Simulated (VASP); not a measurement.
# InAs (F-43m) in VASP: further runs

The runs below take InAs through relaxation of cell and atoms, single point, with PBEsol.

Everything below comes from runs of VASP 6.6.1. Logs are shortened: lines on timing, memory, paths and dates and some standing lists are left out, and cuts for length are marked.

### 1 The cell of the first run

Symmetry: F-43m, No. 216, cubic system. The conventional cell has a = 5.994 Å, b = 5.994 Å, c = 5.994 Å, α = 90.00°, β = 90.00°, γ = 90.00°. In (site symmetry -43m) has 4 As at 2.60 Å within 3.4 Å. Within 3.4 Å of As (site symmetry -43m) lie 4 In at 2.60 Å.

### 2 Relaxation of cell and atoms, PBEsol, target pressure 1e-06 GPa, at which the enthalpy is minimised

INCAR

```
SYSTEM = InAs
PREC = Accurate
ENCUT = 500
EDIFF = 1E-7
ISMEAR = 0
SIGMA = 0.1
LREAL = .False.
LASPH = .True.
NELM = 120
ALGO = Normal
ISIF = 3
LWAVE = .False.
LCHARG = .False.
GGA = PS
IBRION = 2
NSW = 70
EDIFFG = -0.004
PSTRESS = 9.999999999999999e-06
GGA_COMPAT = .False.
NELMIN = 4
```

KPOINTS

```
Automatic mesh
0
Gamma
  10 10 10
  0 0 0
```

POSCAR

```
InAs
1.0
    0.0000000000      2.9969006236      2.9969006236
    2.9969006236      0.0000000000      2.9969006236
    2.9969006236      2.9969006236      0.0000000000
In As
1 1
Direct
    0.0000000000      0.0000000000      0.0000000000
    0.2500000000      0.2500000000      0.2500000000
```

Potentials or basis: VASP PAW PBE potentials, release 64 (In_d, As).

The run is started by

```bash
> cat potpaw_PBE.64/In_d/POTCAR potpaw_PBE.64/As/POTCAR > POTCAR
> mpirun -np 1 vasp_std > vasp.out
```

OUTCAR:

```text
SYSTEM = InAs
   PREC = Accurate
   ENCUT = 500
   EDIFF = 1E-7
   ISMEAR = 0
   LREAL = .False.
   LASPH = .True.
   NELM = 120
   ISIF = 3
   GGA = PS
   IBRION = 2
   NSW = 70
   EDIFFG = -0.004
   PSTRESS = 9.999999999999999e-06
   NELMIN = 4

 ion  position               nearest neighbor table
   1  0.000  0.000  0.000-   2 2.60   2 2.60   2 2.60   2 2.60
   2  0.250  0.250  0.250-   1 2.60   1 2.60   1 2.60   1 2.60

  LATTYP: Found a face centered cubic cell.
 ALAT       =     5.9938012472

  Lattice vectors:

 A1 = (   0.0000000000,   2.9969006236,   2.9969006236)
 A2 = (   2.9969006236,   0.0000000000,   2.9969006236)
 A3 = (   2.9969006236,   2.9969006236,   0.0000000000)

Analysis of symmetry for initial positions (statically):
=====================================================================
 Subroutine PRICEL returns:
 Original cell was already a primitive cell.

 Routine SETGRP: Setting up the symmetry group for a
 face centered cubic supercell.

 Subroutine GETGRP returns: Found 24 space group operations
 (whereof 24 operations were pure point group operations)
 out of a pool of 48 trial point group operations.

The static configuration has the point symmetry T_d .

Analysis of symmetry for dynamics (positions and initial velocities):
=====================================================================
 Subroutine PRICEL returns:
 Original cell was already a primitive cell.

 Routine SETGRP: Setting up the symmetry group for a
 face centered cubic supercell.

 Subroutine GETGRP returns: Found 24 space group operations
 (whereof 24 operations were pure point group operations)
 out of a pool of 48 trial point group operations.

The dynamic configuration has the point symmetry T_d .

 Subroutine INISYM returns: Found 24 space group operations
 (whereof 24 operations are pure point group operations),
 and found     1 'primitive' translations

----------------------------------------------------------------------------------------

                                     Primitive cell

  volume of cell :      53.8328

  direct lattice vectors                    reciprocal lattice vectors
     0.000000000  2.996900624  2.996900624    -0.166839032  0.166839032  0.166839032
     2.996900624  0.000000000  2.996900624     0.166839032 -0.166839032  0.166839032
     2.996900624  2.996900624  0.000000000     0.166839032  0.166839032 -0.166839032

  length of vectors
     4.238257507  4.238257507  4.238257507     0.288973681  0.288973681  0.288973681

  position of ions in fractional coordinates (direct lattice)
     0.000000000  0.000000000  0.000000000
     0.250000000  0.250000000  0.250000000

  ion indices of the primitive-cell ions
   primitive index   ion index
                 1           1
                 2           2

----------------------------------------------------------------------------------------

 KPOINTS: Automatic mesh

Automatic generation of k-mesh.
 Grid dimensions read from file:
 generate k-points for:   10   10   10

 Generating k-lattice:

  Cartesian coordinates                     Fractional coordinates (reciprocal lattice)
    -0.016683903  0.016683903  0.016683903     0.100000000  0.000000000  0.000000000
     0.016683903 -0.016683903  0.016683903     0.000000000  0.100000000  0.000000000
     0.016683903  0.016683903 -0.016683903     0.000000000  0.000000000  0.100000000

  Length of vectors
     0.028897368  0.028897368  0.028897368

  Shift w.r.t. Gamma in fractional coordinates (k-lattice)
     0.000000000  0.000000000  0.000000000

 Subroutine IBZKPT returns following result:
 ===========================================

 Found     47 irreducible k-points:

 Following reciprocal coordinates:
            Coordinates               Weight
  0.000000  0.000000  0.000000      1.000000
  0.100000  0.000000  0.000000      8.000000
  0.200000  0.000000  0.000000      8.000000
  0.300000  0.000000  0.000000      8.000000
  0.400000  0.000000  0.000000      8.000000
  0.500000  0.000000  0.000000      4.000000
[... 16 lines left out ...]
  0.300000  0.300000  0.000000      6.000000
  0.400000  0.300000  0.000000     24.000000
 [... further k-points ...]
   k-points           NKPTS =     47   k-points in BZ     NKDIM =     47   number of bands    NBANDS=     13
   number of dos      NEDOS =    301   number of ions     NIONS =      2
   total plane-waves  NPLWV =  32768
   dimension x,y,z NGX =    32 NGY =   32 NGZ =   32
   dimension x,y,z NGXF=    64 NGYF=   64 NGZF=   64
   ions per type =               1   1
   NGX,Y,Z   is equivalent  to a cutoff of  12.55, 12.55, 12.55 a.u.
   NGXF,Y,Z  is equivalent  to a cutoff of  25.10, 25.10, 25.10 a.u.
 SYSTEM =  InAs
   PREC   = accura    normal or accurate (medium, high low for compatibility)
   ISTART =      0    job   : 0-new  1-cont  2-samecut
   ICHARG =      2    charge: 1-file 2-atom 10-const
   ISPIN  =      1    spin polarized calculation?
   LNONCOLLINEAR =      F non collinear calculations
   LSORBIT =      F    spin-orbit coupling
   LASPH  =      T    aspherical Exc in radial PAW
   ENCUT  =  500.0 eV  36.75 Ry    6.06 a.u.   7.73  7.73  7.73*2*pi/ulx,y,z
   NELM   =    120;   NELMIN=  4; NELMDL= -5     # of ELM steps
   EDIFF  = 0.1E-06   stopping-criterion for ELM
   LREAL  =      F    real-space projection
   EDIFFG = -.4E-02   stopping-criterion for IOM
   NSW    =     70    number of steps for IOM
   IBRION =      2    ionic relax: 0-MD 1-quasi-New 2-CG
   NFREE  =      1    steps in history (QN), initial steepest desc. (CG)
   ISIF   =      3    stress and relaxation
   ISYM   =      2    0-nonsym 1-usesym 2-fastsym
   POTIM  = 0.5000    time-step for ionic-motion
   TEBEG  =    0.0;   TEEND  =   0.0 temperature during run
   PSTRESS=    0.0 pullay stress
   NELECT =      18.0000    total number of electrons
   NUPDOWN=      -1.0000    fix difference up-down
   EMIN   =  10.00;   EMAX   =-10.00  energy-range for DOS
   EFERMI =   0.00;   METHOD = LEGACY
   ISMEAR =     0;   SIGMA  =   0.10  broadening in eV -4-tet -1-fermi 0-gaus
   EFERMI_NEDOS =   21; number of points for ismear=-14 and -15
   IALGO  =     38    algorithm
   IMIX   =      4    mixing-type and parameters
     AMIX     =   0.40;   BMIX     =  1.00
     AMIX_MAG =   1.60;   BMIX_MAG =  1.00
  volume/ion in A,a.u.               =      26.92       181.64
  Fermi-wavevector in a.u.,A,eV,Ry     =   1.136275  2.147248 17.566756  1.291120
  Thomas-Fermi vector in A             =   2.272980
   LORBIT       =      0    0 simple, 1 ext, 2 COOP (PROOUT), +10 PAW based schemes
   GGA     = PS    functional components
   LHFCALC =     F    Hartree Fock is set to
   AEXX    =    0.0000 exact exchange contribution
   IVDW    =     0    specifies the selected vdW correction
   LEPSILON=     F    determine dielectric tensor
   LRPA    =     F    only Hartree local field effects (RPA)
 conjugate gradient relaxation of ions
 non-spin polarized calculation
 Gauss-broadening in eV      SIGMA  =   0.10
  energy-cutoff  :      500.00
  volume of cell :       53.83
 maximum number of plane-waves:      1387
   NGX = 15   NGY = 15   NGZ = 15

--------------------------------------- Ionic step        1  -------------------------------------------

 number of electron      17.9999999 magnetization

 Free energy of the ion-electron system (eV)
  ---------------------------------------------------
  ext. energy  EPLUGINS =         0.00000000
  ---------------------------------------------------
  free energy    TOTEN  =        -8.46579575 eV

  energy without entropy =       -8.46559506  energy(sigma->0) =       -8.46569540

 E-fermi :   4.6855     XC(G=0):  -9.4004

 val. band max:        4.6458673757   @ k =   0.0000   0.0000   0.0000
 cond. band min:       5.5767463958   @ k =   0.5000   0.0000   0.0000
 fundamental gap:      0.9308790201
 Fermi energy:         4.6855191075

 k-point     1 :       0.0000    0.0000    0.0000
  band No.  band energies     occupation
      1      -9.7455      2.00000
      2      -9.7455      2.00000
      3      -9.7455      2.00000
      4      -9.6058      2.00000
      5      -9.6058      2.00000
      6      -7.4210      2.00000
      7       4.4975      1.99215
      8       4.6459      1.42504
      9       4.6459      1.42504
     10       4.6459      1.42504
     11       8.5115      0.00000
     12       8.5115      0.00000
     13       8.5115      0.00000

 k-point     2 :       0.1000    0.0000    0.0000
  band No.  band energies     occupation
      1      -9.7611      2.00000
      2      -9.7412      2.00000
      3      -9.7412      2.00000
      4      -9.6060      2.00000
      5      -9.6060      2.00000
      6      -7.3105      2.00000
      7       3.1211      2.00000
      8       4.5094      1.98723
      9       4.5094      1.98723
     10       5.6267      0.00000
     11       8.5795      0.00000
[... 421 lines left out ...]
  FREE ENERGIE OF THE ION-ELECTRON SYSTEM (eV)
  ---------------------------------------------------
  free  energy   TOTEN  =        -8.4839884930 eV

  energy  without entropy=       -8.4837694512  energy(sigma->0) =       -8.48387897

  enthalpy is  TOTEN    =        -8.4839881320 eV   P V=        0.0000003611

--------------------------------------- Ionic step        3  -------------------------------------------

 number of electron      17.9999992 magnetization

 Free energy of the ion-electron system (eV)
  ---------------------------------------------------
  ext. energy  EPLUGINS =         0.00000000
  ---------------------------------------------------
  free energy    TOTEN  =        -8.48944153 eV

  energy without entropy =       -8.48922893  energy(sigma->0) =       -8.48933523

 E-fermi :   4.2006     XC(G=0):  -9.1904

 val. band max:        4.1578446841   @ k =   0.0000   0.0000   0.0000
 cond. band min:       4.9865938627   @ k =   0.5000   0.0000   0.0000
 fundamental gap:      0.8287491786
 Fermi energy:         4.2006271559

 k-point     1 :       0.0000    0.0000    0.0000
  band No.  band energies     occupation
      1     -10.1315      2.00000
      2     -10.1315      2.00000
      3     -10.1315      2.00000
      4     -10.0122      2.00000
      5     -10.0122      2.00000
      6      -7.5947      2.00000
      7       3.7668      2.00000
      8       4.1578      1.45485
      9       4.1578      1.45485
     10       4.1578      1.45484
     11       8.0046      0.00000
     12       8.0046      0.00000
     13       8.0046      0.00000

 k-point     2 :       0.1000    0.0000    0.0000
  band No.  band energies     occupation
      1     -10.1439      2.00000
      2     -10.1279      2.00000
      3     -10.1279      2.00000
      4     -10.0124      2.00000
      5     -10.0124      2.00000
      6      -7.4937      2.00000
      7       2.5771      2.00000
      8       4.0324      1.98267
      9       4.0324      1.98267
     10       4.9919      0.00000
     11       8.0482      0.00000
[... 376 lines left out ...]
 POSITION                                       TOTAL-FORCE (eV/Angst)
 -----------------------------------------------------------------------------------
      0.00000      0.00000      0.00000         0.000000     -0.000000     -0.000000
      1.52264      1.52264      1.52264        -0.000000      0.000000      0.000000
 -----------------------------------------------------------------------------------
    total drift:                                0.000000      0.000000     -0.000000

  FREE ENERGIE OF THE ION-ELECTRON SYSTEM (eV)
  ---------------------------------------------------
  free  energy   TOTEN  =        -8.4894415327 eV

  energy  without entropy=       -8.4892289300  energy(sigma->0) =       -8.48933523

  enthalpy is  TOTEN    =        -8.4894411802 eV   P V=        0.0000003525

 reached required accuracy - stopping structural energy minimisation
```

It took 1.9 min on 1 thread of Intel Xeon 8481C, shared host; peak memory 0.2 GiB.

Results:

```yaml
Free_energy: -8.4894 eV
Relaxed_volume: 28.24 Å³/atom
Relaxed_cell: a = 4.307 Å, b = 4.307 Å, c = 4.307 Å, α = 60.00°, β = 60.00°, γ = 60.00°
Space_group_after_relaxing_to_0.1_Å: F-43m (No. 216)
Energy_change_on_relaxing_the_run_minimises_the_enthalpy: -11.8 meV/atom
Ionic_steps: 3
Pressure_after_relaxing: 0.0 GPa
Band_gap_on_the_k_mesh: zero (filled and empty bands touch)
```

Step by step:
```csv
step,energy change (eV),largest force (eV/Å),pressure (GPa),volume (Å³)
1,0.0000,0.0000,2.99,53.83
2,-0.0182,0.0000,-1.26,57.85
3,-0.0236,0.0000,0.01,56.48
```

Final structure:
```
In As
1.0
     0.00000    3.04528    3.04528
     3.04528    0.00000    3.04528
     3.04528    3.04528    0.00000
In As
1 1
Direct
  0.00000 0.00000 0.00000
  0.25000 0.25000 0.25000
```

Caveat: the cell is relaxed towards a set pressure, so the run minimises the enthalpy, not the energy; semilocal functionals underestimate gaps, and a narrow one can read as zero; the PAW data sets were made with another functional, which shifts forces and pressure a little; spin-orbit coupling is left out, which moves the levels of the heavy elements.

### 3 Relaxation of cell and atoms, PBEsol, target pressure 12.5 GPa, at which the enthalpy is minimised

This run uses another cell than the first one, of 24.17 Å³/atom.

INCAR

```
SYSTEM = InAs
ALGO     = Normal         ! electronic algorithm
EDIFF    = 1E-7           ! SCF threshold, eV
EDIFFG   = -0.002         ! ionic threshold
ENCUT    = 500            ! plane-wave cutoff, eV
GGA      = PS             ! functional
GGA_COMPAT= .False.      
IBRION   = 2              ! ionic algorithm
ISIF     = 3              ! what is computed and relaxed
ISMEAR   = 0              ! smearing method
LASPH    = .True.         ! aspherical terms in the spheres
LCHARG   = .False.        ! write CHGCAR
LREAL    = .False.        ! projectors in reciprocal space
LWAVE    = .False.        ! write WAVECAR
NELM     = 120            ! most SCF steps
NELMIN   = 4            
NSW      = 100            ! ionic steps
PREC     = Accurate       ! precision mode
PSTRESS  = 125.0        
SIGMA    = 0.02           ! smearing width, eV
```

KPOINTS

```
k-points
0
Gamma
  10 10 10
  0 0 0
```

POSCAR

```
InAs
1.0
    0.0000000000      2.8913040266      2.8913040266
    2.8913040266      0.0000000000      2.8913040266
    2.8913040266      2.8913040266      0.0000000000
In As
1 1
Direct
    0.0000000000      0.0000000000      0.0000000000
    0.2500000000      0.2500000000      0.2500000000
```

Potentials or basis: VASP PAW PBE potentials, release 64 (In_d, As).

The run is started by

```bash
> cat potpaw_PBE.64/In_d/POTCAR potpaw_PBE.64/As/POTCAR > POTCAR
> mpirun -np 1 vasp_std > vasp.out
```

It took 1.9 min on 1 thread of Intel Xeon 8481C, shared host; peak memory 0.19 GiB.

The run converged. Its results:

| Property | Result |
| --- | --- |
| Free energy | -8.2138 eV |
| Relaxed volume | 24.17 Å³/atom |
| Relaxed cell | a = 4.089 Å, b = 4.089 Å, c = 4.089 Å, α = 60.00°, β = 60.00°, γ = 60.00° |
| Space group after relaxing (to 0.1 Å) | F-43m (No. 216) |
| Energy change on relaxing (the run minimises the enthalpy) | +0.4 meV/atom |
| Ionic steps | 3 |
| Pressure after relaxing | 12.5 GPa |
| Band gap on the k mesh | 0.40 eV |

Step by step:
```
step  energy change (eV)  largest force (eV/Å)  pressure (GPa)  volume (Å³)
   1              0.0000                0.0000           12.48        48.34
   2              0.0014                0.0000           12.53        48.32
   3              0.0008                0.0000           12.51        48.33
```

Final structure:
```
In As
1.0
     0.00000    2.89111    2.89111
     2.89111    0.00000    2.89111
     2.89111    2.89111    0.00000
In As
1 1
Direct
  0.00000 0.00000 0.00000
  0.25000 0.25000 0.25000
```

Levels at points of the mesh, in eV from the valence-band top:
| k point | band 7 | band 8 | band 9 | band 10 | band 11 | band 12 |
| --- | --- | --- | --- | --- | --- | --- |
| (0.00, 0.00, 0.00) | 0.00 | 0.00 | 0.00 | 0.40 | 3.88 | 3.88 |
| (0.50, 0.00, 0.00) | -6.59 | -1.22 | -1.22 | 1.17 | 4.67 | 4.67 |
| (0.50, 0.50, 0.00) | -6.53 | -2.85 | -2.85 | 1.18 | 1.94 | 10.00 |

Caveat: the cell is relaxed towards a set pressure, so the run minimises the enthalpy, not the energy; semilocal functionals underestimate gaps, and a narrow one can read as zero; the PAW data sets were made with another functional, which shifts forces and pressure a little; spin-orbit coupling is left out, which moves the levels of the heavy elements.

### 4 Single point, PBEsol

This run uses another cell than the first one, of 22.96 Å³/atom.

INCAR

```
SYSTEM = InAs
ALGO     = Normal         ! electronic algorithm
EDIFF    = 1E-6           ! SCF threshold, eV
ENCUT    = 500            ! plane-wave cutoff, eV
GGA      = PS             ! functional
GGA_COMPAT= .False.      
ISIF     = 2              ! what is computed and relaxed
ISMEAR   = 0              ! smearing method
LASPH    = .True.         ! aspherical terms in the spheres
LCHARG   = .True.         ! write CHGCAR
LELF     = .True.         ! ELF
LREAL    = .False.        ! projectors in reciprocal space
LVHAR    = .True.       
LWAVE    = .False.        ! write WAVECAR
NBANDS   = 16             ! bands
NELM     = 120            ! most SCF steps
PREC     = Accurate       ! precision mode
SIGMA    = 0.02           ! smearing width, eV
```

KPOINTS is that of step 3.

POSCAR

```
InAs
1.0
    0.0000000000      2.8422707616      2.8422707616
    2.8422707616      0.0000000000      2.8422707616
    2.8422707616      2.8422707616      0.0000000000
In As
1 1
Direct
    0.0000000000      0.0000000000      0.0000000000
    0.2500000000      0.2500000000      0.2500000000
```

The run is started by

```bash
> cat potpaw_PBE.64/In_d/POTCAR potpaw_PBE.64/As/POTCAR > POTCAR
> mpirun -np 1 vasp_std > vasp.out
```

Run time: 51 s. Hardware: 1 thread of Intel Xeon 8481C, shared host; peak memory 0.19 GiB.

It converged, with:

| Property | Result |
| --- | --- |
| Free energy | -7.9805 eV |
| Pressure | 18.7 GPa |
| Band gap on the k mesh | 0.65 eV |

Levels at points of the mesh, in eV from the valence-band top:
```
           k point  band 5  band 6  band 7  band 8  band 9  band 10  band 11  band 12  band 13  band 14
(0.00, 0.00, 0.00)  -14.65  -13.29    0.00    0.00    0.00     0.65     3.88     3.88     3.88     8.01
(0.50, 0.00, 0.00)  -14.64  -11.12   -6.93   -1.32   -1.32     1.28     4.66     4.66     6.78     9.97
(0.50, 0.50, 0.00)  -14.61  -10.36   -6.80   -3.07   -3.07     1.07     1.90    10.38    10.54    10.54
```

Caveat: the cell stands under pressure; semilocal functionals underestimate gaps, and a narrow one can read as zero; the PAW data sets were made with another functional, which shifts forces and pressure a little; spin-orbit coupling is left out, which moves the levels of the heavy elements. A k mesh can miss the band edges.

(Continued in part 2 of 2.)

The gap in the log of VASP goes by the Fermi energy; the results here count the filled bands.